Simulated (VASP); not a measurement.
# AlIn2B2As (P-6m2) in VASP: a series of runs

Runs on AlIn2B2As. Level: PBE. Tasks: relaxation of cell and atoms, single point.

Program: VASP 6.6.1. These are calculated values, not measurements. Logs are shortened: lines on timing, memory, paths and dates and some standing lists are left out, and cuts for length are marked.

## (1) The cell of the first run

Symmetry: P-6m2, No. 187, hexagonal system. Conventional cell: a = 4.379 Å, b = 4.379 Å, c = 7.750 Å, α = 90.00°, β = 90.00°, γ = 120.00°. Within 2.1 Å of Al (site symmetry -6m2) lie 2 B at 1.58 Å. In (site symmetry -6m2) has 3 Al at 2.53 Å and 6 B at 2.98 Å within 3.3 Å. In (site symmetry -6m2) has 3 As at 2.53 Å and 6 B at 3.41 Å within 3.5 Å. Within 2.1 Å of B (site symmetry 3m) lie 1 Al at 1.58 Å. As (site symmetry -6m2) has 2 B at 2.29 Å and 3 In at 2.53 Å within 3.0 Å.

The cell was generated, and may not be a known phase.

## (2) Relaxation of cell and atoms, PBE

File INCAR:

```
SYSTEM = AlIn2B2As
PREC = Accurate
ENCUT = 500
EDIFF = 1E-7
ISMEAR = 0
SIGMA = 0.2
LREAL = .False.
LASPH = .True.
NELM = 120
ALGO = Normal
ISIF = 3
LWAVE = .False.
LCHARG = .False.
GGA = PE
IBRION = 2
NSW = 36
EDIFFG = -0.08
GGA_COMPAT = .False.
NELMIN = 4
```

File KPOINTS:

```
regular mesh
0
Gamma
  4 4 2
  0 0 0
```

File POSCAR:

```
AlIn2B2As
1.0
    4.3790992500      0.0000000000      0.0000000000
   -2.1895496300      3.7924112000      0.0000000000
    0.0000000000      0.0000000000      7.7503312900
Al In B As
1 2 2 1
Direct
    0.3333333300      0.6666666700      0.5000000000
    0.0000000000      0.0000000000      0.5000000000
    0.0000000000      0.0000000000      0.0000000000
    0.3333333300      0.6666666700      0.7039596600
    0.3333333300      0.6666666700      0.2960403400
    0.3333333300      0.6666666700      0.0000000000
```

Potentials or basis: VASP PAW PBE potentials, release 64 (Al, In_d, B, As).

Command:

```
$ cat potpaw_PBE.64/Al/POTCAR potpaw_PBE.64/In_d/POTCAR potpaw_PBE.64/B/POTCAR potpaw_PBE.64/As/POTCAR > POTCAR
$ mpirun -np 1 vasp_std > vasp.out
```

OUTCAR:

```text
SYSTEM = AlIn2B2As
   PREC = Accurate
   ENCUT = 500
   EDIFF = 1E-7
   ISMEAR = 0
   LREAL = .False.
   LASPH = .True.
   NELM = 120
   ISIF = 3
   GGA = PE
   IBRION = 2
   NSW = 36
   EDIFFG = -0.08
   NELMIN = 4

 ion  position               nearest neighbor table
   1  0.333  0.667  0.500-   4 1.58   5 1.58   2 2.53   2 2.53   2 2.53
   2  0.000  0.000  0.500-   1 2.53   1 2.53   1 2.53   5 2.98   4 2.98   4 2.98   5 2.98   4 2.98
                             5 2.98   3 3.88   3 3.88
   3  0.000  0.000  0.000-   6 2.53   6 2.53   6 2.53   2 3.88   2 3.88
   4  0.333  0.667  0.704-   1 1.58   6 2.29   2 2.98   2 2.98   2 2.98
   5  0.333  0.667  0.296-   1 1.58   6 2.29   2 2.98   2 2.98   2 2.98
   6  0.333  0.667  0.000-   4 2.29   5 2.29   3 2.53   3 2.53   3 2.53

  LATTYP: Found a hexagonal cell.
 ALAT       =     4.3790992500
 C/A-ratio  =     1.7698459997

  Lattice vectors:

 A1 = (   4.3790992500,   0.0000000000,   0.0000000000)
 A2 = (  -2.1895496300,   3.7924112000,   0.0000000000)
 A3 = (   0.0000000000,   0.0000000000,   7.7503312900)

Analysis of symmetry for initial positions (statically):
=====================================================================
 Subroutine PRICEL returns:
 Original cell was already a primitive cell.

 Routine SETGRP: Setting up the symmetry group for a
 hexagonal supercell.

 Subroutine GETGRP returns: Found 12 space group operations
 (whereof 12 operations were pure point group operations)
 out of a pool of 24 trial point group operations.

The static configuration has the point symmetry D_3h.

Analysis of symmetry for dynamics (positions and initial velocities):
=====================================================================
 Subroutine PRICEL returns:
 Original cell was already a primitive cell.

 Routine SETGRP: Setting up the symmetry group for a
 hexagonal supercell.

 Subroutine GETGRP returns: Found 12 space group operations
 (whereof 12 operations were pure point group operations)
 out of a pool of 24 trial point group operations.

The dynamic configuration has the point symmetry D_3h.

 Subroutine INISYM returns: Found 12 space group operations
 (whereof 12 operations are pure point group operations),
 and found     1 'primitive' translations

----------------------------------------------------------------------------------------

                                     Primitive cell

  volume of cell :     128.7124

  direct lattice vectors                    reciprocal lattice vectors
     4.379099250  0.000000000  0.000000000     0.228357464  0.131842244  0.000000000
    -2.189549630  3.792411200  0.000000000     0.000000000  0.263684487  0.000000000
     0.000000000  0.000000000  7.750331290     0.000000000  0.000000000  0.129026743

  length of vectors
     4.379099250  4.379099256  7.750331290     0.263684487  0.263684487  0.129026743

  position of ions in fractional coordinates (direct lattice)
     0.333333330  0.666666670  0.500000000
     0.000000000  0.000000000  0.500000000
     0.000000000  0.000000000  0.000000000
     0.333333330  0.666666670  0.703959660
     0.333333330  0.666666670  0.296040340
     0.333333330  0.666666670  0.000000000

  ion indices of the primitive-cell ions
   primitive index   ion index
                 1           1
                 2           2
                 3           3
                 4           4
                 5           5
                 6           6

----------------------------------------------------------------------------------------

 KPOINTS: regular mesh

Automatic generation of k-mesh.
 Grid dimensions read from file:
 generate k-points for:    4    4    2

 Generating k-lattice:

  Cartesian coordinates                     Fractional coordinates (reciprocal lattice)
     0.057089366  0.032960561  0.000000000     0.250000000 -0.000000000  0.000000000
     0.000000000  0.065921122  0.000000000     0.000000000  0.250000000  0.000000000
     0.000000000  0.000000000  0.064513371     0.000000000  0.000000000  0.500000000

  Length of vectors
     0.065921122  0.065921122  0.064513371

  Shift w.r.t. Gamma in fractional coordinates (k-lattice)
     0.000000000  0.000000000  0.000000000

 Subroutine IBZKPT returns following result:
 ===========================================

 Found      8 irreducible k-points:

 Following reciprocal coordinates:
            Coordinates               Weight
  0.000000  0.000000  0.000000      1.000000
  0.250000  0.000000  0.000000      6.000000
  0.500000  0.000000  0.000000      3.000000
  0.250000  0.250000  0.000000      6.000000
  0.000000  0.000000  0.500000      1.000000
  0.250000  0.000000  0.500000      6.000000
  0.500000  0.000000  0.500000      3.000000
  0.250000  0.250000  0.500000      6.000000
   k-points           NKPTS =      8   k-points in BZ     NKDIM =      8   number of bands    NBANDS=     24
   number of dos      NEDOS =    301   number of ions     NIONS =      6
   total plane-waves  NPLWV =  61440
   dimension x,y,z NGX =    32 NGY =   32 NGZ =   60
   dimension x,y,z NGXF=    64 NGYF=   64 NGZF=  120
   ions per type =               1   2   2   1
   NGX,Y,Z   is equivalent  to a cutoff of  12.15, 12.15, 12.87 a.u.
   NGXF,Y,Z  is equivalent  to a cutoff of  24.30, 24.30, 25.74 a.u.
 SYSTEM =  AlIn2B2As
   PREC   = accura    normal or accurate (medium, high low for compatibility)
   ISTART =      0    job   : 0-new  1-cont  2-samecut
   ICHARG =      2    charge: 1-file 2-atom 10-const
   ISPIN  =      1    spin polarized calculation?
   LNONCOLLINEAR =      F non collinear calculations
   LSORBIT =      F    spin-orbit coupling
   LASPH  =      T    aspherical Exc in radial PAW
   ENCUT  =  500.0 eV  36.75 Ry    6.06 a.u.   7.98  7.98 14.13*2*pi/ulx,y,z
   NELM   =    120;   NELMIN=  4; NELMDL= -5     # of ELM steps
   EDIFF  = 0.1E-06   stopping-criterion for ELM
   LREAL  =      F    real-space projection
   EDIFFG = -.8E-01   stopping-criterion for IOM
   NSW    =     36    number of steps for IOM
   IBRION =      2    ionic relax: 0-MD 1-quasi-New 2-CG
   NFREE  =      1    steps in history (QN), initial steepest desc. (CG)
   ISIF   =      3    stress and relaxation
   ISYM   =      2    0-nonsym 1-usesym 2-fastsym
   POTIM  = 0.5000    time-step for ionic-motion
   TEBEG  =    0.0;   TEEND  =   0.0 temperature during run
   PSTRESS=    0.0 pullay stress
   NELECT =      40.0000    total number of electrons
   NUPDOWN=      -1.0000    fix difference up-down
   EMIN   =  10.00;   EMAX   =-10.00  energy-range for DOS
   EFERMI =   0.00;   METHOD = LEGACY
   ISMEAR =     0;   SIGMA  =   0.20  broadening in eV -4-tet -1-fermi 0-gaus
   EFERMI_NEDOS =   21; number of points for ismear=-14 and -15
   IALGO  =     38    algorithm
   IMIX   =      4    mixing-type and parameters
     AMIX     =   0.40;   BMIX     =  1.00
     AMIX_MAG =   1.60;   BMIX_MAG =  1.00
  volume/ion in A,a.u.               =      21.45       144.77
  Fermi-wavevector in a.u.,A,eV,Ry     =   1.108889  2.095496 16.730192  1.229634
  Thomas-Fermi vector in A             =   2.245422
   LORBIT       =      0    0 simple, 1 ext, 2 COOP (PROOUT), +10 PAW based schemes
   GGA     = PE    functional components
   LHFCALC =     F    Hartree Fock is set to
   AEXX    =    0.0000 exact exchange contribution
   IVDW    =     0    specifies the selected vdW correction
   LEPSILON=     F    determine dielectric tensor
   LRPA    =     F    only Hartree local field effects (RPA)
 conjugate gradient relaxation of ions
 non-spin polarized calculation
 Gauss-broadening in eV      SIGMA  =   0.20
  energy-cutoff  :      500.00
  volume of cell :      128.71
 maximum number of plane-waves:      3276
 NGX is ok and might be reduce to    32

--------------------------------------- Ionic step        1  -------------------------------------------

 number of electron      40.0000000 magnetization

 Free energy of the ion-electron system (eV)
  ---------------------------------------------------
  ext. energy  EPLUGINS =         0.00000000
  ---------------------------------------------------
  free energy    TOTEN  =       -14.45190729 eV

  energy without entropy =      -14.36965938  energy(sigma->0) =      -14.41078333

 E-fermi :   4.9356     XC(G=0):  -9.1514

 val. band max:        4.9037141689   @ k =   0.5000   0.0000   0.5000
 cond. band min:       4.9521920366   @ k =   0.5000   0.0000   0.0000
 fundamental gap:      0.0484778677
 Fermi energy:         4.9356075233

 k-point     1 :       0.0000    0.0000    0.0000
  band No.  band energies     occupation
      1     -10.6898      2.00000
      2     -10.5280      2.00000
      3     -10.5280      2.00000
      4     -10.4013      2.00000
      5     -10.4013      2.00000
      6     -10.0053      2.00000
[... 318 lines left out ...]
  FREE ENERGIE OF THE ION-ELECTRON SYSTEM (eV)
  ---------------------------------------------------
  free  energy   TOTEN  =       -17.9288874705 eV

  energy  without entropy=      -17.8548621044  energy(sigma->0) =      -17.89187479

[... ionic steps 4 to 19 ...]

--------------------------------------- Ionic step       20  -------------------------------------------

 number of electron      40.0000036 magnetization

------------------------ aborting loop because EDIFF is reached ----------------------------------------

  FORCE on cell =-STRESS in cart. coord.  units (eV):
  Direction    XX          YY          ZZ          XY          YZ          ZX
  --------------------------------------------------------------------------------------
  -------------------------------------------------------------------------------------
  Total        0.1490983      0.1490983      0.5964359     -0.0000000      0.0000000      0.0000000
  in kB        1.3235190      1.3235190      5.2944540     -0.0000000      0.0000000      0.0000000
  external PRESSURE =       2.6471640 kB  Pullay stress =       0.0000000 kB
[... 65 lines left out ...]
  energy  without entropy=      -20.5086915874  energy(sigma->0) =      -20.54040398

--------------------------------------- Ionic step       22  -------------------------------------------

 number of electron      40.0000030 magnetization

 Free energy of the ion-electron system (eV)
  ---------------------------------------------------
  ext. energy  EPLUGINS =         0.00000000
  ---------------------------------------------------
  free energy    TOTEN  =       -20.57284687 eV

  energy without entropy =      -20.51027703  energy(sigma->0) =      -20.54156195

 E-fermi :   2.2718     XC(G=0):  -7.7064

 val. band max:        2.1629079989   @ k =   0.2500   0.2500   0.0000
 cond. band min:       2.3584930776   @ k =   0.5000   0.0000   0.0000
 fundamental gap:      0.1955850787
 Fermi energy:         2.2717796758

 k-point     1 :       0.0000    0.0000    0.0000
  band No.  band energies     occupation
      1     -12.2786      2.00000
      2     -12.2208      2.00000
      3     -12.2208      2.00000
      4     -12.2130      2.00000
      5     -12.2130      2.00000
      6     -12.1424      2.00000
[... 238 lines left out ...]
  FREE ENERGIE OF THE ION-ELECTRON SYSTEM (eV)
  ---------------------------------------------------
  free  energy   TOTEN  =       -20.5728468725 eV

  energy  without entropy=      -20.5102770261  energy(sigma->0) =      -20.54156195

 reached required accuracy - stopping structural energy minimisation
```

Run time: 14 min. Hardware: 1 thread of Intel Xeon 8481C, shared host; peak memory 0.26 GiB.

What came out:

| Quantity | Value |
| --- | --- |
| Free energy | -20.5728 eV |
| Relaxed volume | 30.30 Å³/atom |
| Relaxed cell | a = 5.260 Å, b = 5.260 Å, c = 7.587 Å, α = 90.00°, β = 90.00°, γ = 120.00° |
| Space group after relaxing (to 0.1 Å) | P-6m2 (No. 187) |
| Energy gained by relaxing | 1020.2 meV/atom |
| Ionic steps | 22 |
| Pressure after relaxing | 0.0 GPa |
| Largest force after relaxing | 0.009 eV/Å |
| Band gap on the k mesh | zero (bands 20 and 21 overlap by 0.22 eV) |

Forces in eV/Å, atoms in the order of the input:
```
Al   0.000  0.000  0.000
In   0.000  0.000  0.000
In   0.000  0.000  0.000
B    0.000  0.000 -0.009
B    0.000  0.000  0.009
As   0.000  0.000  0.000
```

The path:
| step | energy change (eV) | largest force (eV/Å) | pressure (GPa) | volume (Å³) |
| --- | --- | --- | --- | --- |
| 1 | 0.0000 | 14.2277 | 22.33 | 128.71 |
| 2 | -3.3329 | 0.0250 | -1.33 | 190.17 |
| 3 | -3.4770 | 0.0685 | -1.27 | 185.19 |
| 4 | -3.6159 | 0.0839 | -1.18 | 180.57 |
| 5 | -4.7395 | 0.1223 | 0.48 | 153.58 |
| 6 | -4.6952 | 1.9853 | 5.65 | 140.89 |
| 7 | -4.8658 | 0.3079 | 1.93 | 148.53 |
| 8 | -4.8747 | 0.6676 | 2.80 | 146.24 |
| 9 | -4.8761 | 0.5971 | 2.64 | 146.63 |
| 10 | -5.4730 | 0.6277 | 1.28 | 155.50 |
| 11 | -5.7972 | 0.1110 | 0.00 | 165.79 |
| 12 | -5.4628 | 4.8071 | 4.04 | 184.89 |
| 13 | -5.9383 | 0.0602 | -0.12 | 169.88 |
| 14 | -6.0443 | 1.6569 | 1.18 | 177.57 |
| 15 | -6.0653 | 0.9523 | 0.56 | 174.98 |
| 16 | -6.0668 | 1.1228 | 0.71 | 175.67 |
| 17 | -6.0820 | 1.1938 | -0.09 | 181.58 |
| 18 | -6.1162 | 0.1369 | 0.18 | 178.88 |
| 19 | -6.1199 | 0.0358 | 0.26 | 180.39 |
| 20 | -6.1199 | 0.0287 | 0.26 | 180.49 |
| 21 | -6.1202 | 0.0393 | -0.21 | 182.89 |
| 22 | -6.1209 | 0.0086 | 0.01 | 181.78 |

Final structure:
```yaml
crystal:
  lattice:
    - [5.25995, 0.00000, 0.00000]
    - [-2.62998, 4.55525, 0.00000]
    - [0.00000, 0.00000, 7.58662]
  atoms:
    - { symbol: Al, position: [0.33333, 0.66667, 0.50000] }
    - { symbol: In, position: [0.00000, 0.00000, 0.50000] }
    - { symbol: In, position: [0.00000, 0.00000, 0.00000] }
    - { symbol: B, position: [0.33333, 0.66667, 0.75687] }
    - { symbol: B, position: [0.33333, 0.66667, 0.24313] }
    - { symbol: As, position: [0.33333, 0.66667, 0.00000] }
```

Levels at points of the mesh, in eV from the Fermi level:
| k point | band 18 | band 19 | band 20 | band 21 | band 22 | band 23 |
| --- | --- | --- | --- | --- | --- | --- |
| (0.00, 0.00, 0.00) | -2.60 | 0.11 | 0.11 | 0.24 | 0.24 | 0.55 |
| (0.50, 0.00, 0.00) | -1.42 | -1.35 | -0.58 | 0.09 | 0.45 | 1.68 |
| (0.00, 0.00, 0.50) | -2.75 | -0.99 | -0.99 | 2.05 | 2.10 | 2.10 |
| (0.50, 0.00, 0.50) | -1.53 | -1.14 | -0.35 | 0.94 | 1.14 | 2.36 |

Caveat: the k points lie up to 0.41 Å⁻¹ apart in the final cell; the volume moved by over 15 % at a fixed basis, so the end points are rough; semilocal functionals underestimate gaps, and a narrow one can read as zero; spin-orbit coupling is left out, which moves the levels of the heavy elements.

## (3) Single point, PBE

This run uses another cell than the first one, of 19.41 Å³/atom.

File INCAR:

```
SYSTEM = AlIn2B2As
  PREC = Accurate
  ENCUT = 500
  EDIFF = 1E-6
  ISMEAR = 0
  SIGMA = 0.2
  LREAL = .FALSE.
  LASPH = .TRUE.
  NELM = 120
  ALGO = Normal
  ISIF = 2
  LWAVE = .FALSE.
  LCHARG = .FALSE.
  GGA = PE
  NBANDS = 29
  GGA_COMPAT = .FALSE.
```

File KPOINTS:

```
Automatic mesh
0
G
  4 4 3
  0 0 0
```

File POSCAR:

```
AlIn2B2As
1.0
    4.8030641706      0.0000000000      0.0000000000
   -2.4015320853      4.1595755877      0.0000000000
    0.0000000000      0.0000000000      5.8297636384
Al In B As
1 2 2 1
Direct
    0.0000000000      0.0000000000      0.5000000000
    0.3333333333      0.6666666667      0.7595614372
    0.3333333333      0.6666666667      0.2404385628
    0.0000000000      0.0000000000      0.1385818572
    0.0000000000      0.0000000000      0.8614181428
    0.6666666667      0.3333333333      0.5000000000
```

Potentials or basis: VASP PAW PBE potentials, release 64 (Al, In_d, B, As).

Command:

```
$ cat potpaw_PBE.64/Al/POTCAR potpaw_PBE.64/In_d/POTCAR potpaw_PBE.64/B/POTCAR potpaw_PBE.64/As/POTCAR > POTCAR
$ mpirun -np 1 vasp_std > vasp.out
```

Wall time 17 s (1 thread of Intel Xeon 8481C, shared host); peak memory 0.25 GiB.

Results (log left out):

```
Free energy            : -23.2370 eV
Pressure               : 0.2 GPa
Largest force          : 0.023 eV/Å
Band gap on the k mesh : zero (bands 20 and 21 overlap by 0.59 eV)
```

Forces in eV/Å, atoms in the order of the input:
```
Al   0.000  0.000  0.000
In   0.000  0.000  0.023
In   0.000  0.000 -0.023
B    0.000  0.000 -0.010
B    0.000  0.000  0.010
As   0.000  0.000  0.000
```

Stress tensor (GPa, compression positive):
```
-0.04  0.00  0.00
 0.00 -0.04  0.00
 0.00  0.00  0.60
```

Levels at points of the mesh, in eV from the Fermi level:
| k point | band 16 | band 17 | band 18 | band 19 | band 20 | band 21 | band 22 | band 23 | band 24 | band 25 |
| --- | --- | --- | --- | --- | --- | --- | --- | --- | --- | --- |
| (0.00, 0.00, 0.00) | -2.81 | -2.81 | -2.24 | -2.24 | -0.87 | -0.54 | 1.57 | 1.57 | 1.60 | 1.60 |
| (0.50, 0.00, 0.00) | -4.50 | -3.44 | -2.61 | -0.57 | -0.37 | 0.03 | 0.46 | 1.26 | 3.81 | 4.36 |

Caveat: the k points lie up to 0.38 Å⁻¹ apart, too coarse for converged energies and pressures of a metal; semilocal functionals underestimate gaps, and a narrow one can read as zero; spin-orbit coupling is left out, which moves the levels of the heavy elements.

## (4) Single point, PBE

This run uses another cell than the first one, of 21.96 Å³/atom.

File INCAR:

```
ALGO = Normal
EDIFF = 1E-6
ENCUT = 500
GGA = PE
GGA_COMPAT = False
ISIF = 2
ISMEAR = 0
LASPH = True
LCHARG = False
LREAL = False
LWAVE = False
NBANDS = 29
NELM = 120
PREC = Accurate
SIGMA = 0.2
```

File KPOINTS:

```
k-points
0
Gamma
  5 5 2
```

File POSCAR:

```
AlIn2B2As
1.0
    4.0267205936      0.0000000000      0.0000000000
   -2.0133602968      3.4872423280      0.0000000000
    0.0000000000      0.0000000000      9.3847007476
Al In B As
1 2 2 1
Direct
    0.6666666667      0.3333333333      0.0000000000
    0.0000000000      0.0000000000      0.3365848704
    0.0000000000      0.0000000000      0.6634151296
    0.3333333333      0.6666666667      0.5851408828
    0.3333333333      0.6666666667      0.4148591172
    0.0000000000      0.0000000000      0.0000000000
```

Command:

```
$ cat potpaw_PBE.64/Al/POTCAR potpaw_PBE.64/In_d/POTCAR potpaw_PBE.64/B/POTCAR potpaw_PBE.64/As/POTCAR > POTCAR
$ mpirun -np 1 vasp_std > vasp.out
```

Wall time 50 s (1 thread of Intel Xeon 8481C, shared host); peak memory 0.25 GiB.

The run converged. Its results:

- Free energy: -23.8630 eV
- Pressure: 0.1 GPa
- Largest force: 0.023 eV/Å
- Band gap on the k mesh: zero (bands 20 and 21 overlap by 1.25 eV)

Forces on the atoms (eV/Å):
```
Al   0.000  0.000  0.000
In   0.000  0.000  0.008
In   0.000  0.000 -0.008
B    0.000  0.000  0.023
B    0.000  0.000 -0.023
As   0.000  0.000  0.000
```

Levels at points of the mesh, in eV from the Fermi level:
| k point | band 18 | band 19 | band 20 | band 21 | band 22 | band 23 |
| --- | --- | --- | --- | --- | --- | --- |
| (0.00, 0.00, 0.00) | -0.38 | -0.38 | -0.18 | 1.45 | 2.61 | 2.61 |
| (0.00, 0.00, 0.50) | -0.39 | -0.39 | -0.30 | 1.23 | 2.07 | 2.56 |

Caveat: the k points lie up to 0.36 Å⁻¹ apart, too coarse for converged energies and pressures of a metal; spin-orbit coupling is left out, which moves the levels of the heavy elements.

[end of part 1 of 2]

The gap in the log of VASP goes by the Fermi energy; the results here count the filled bands.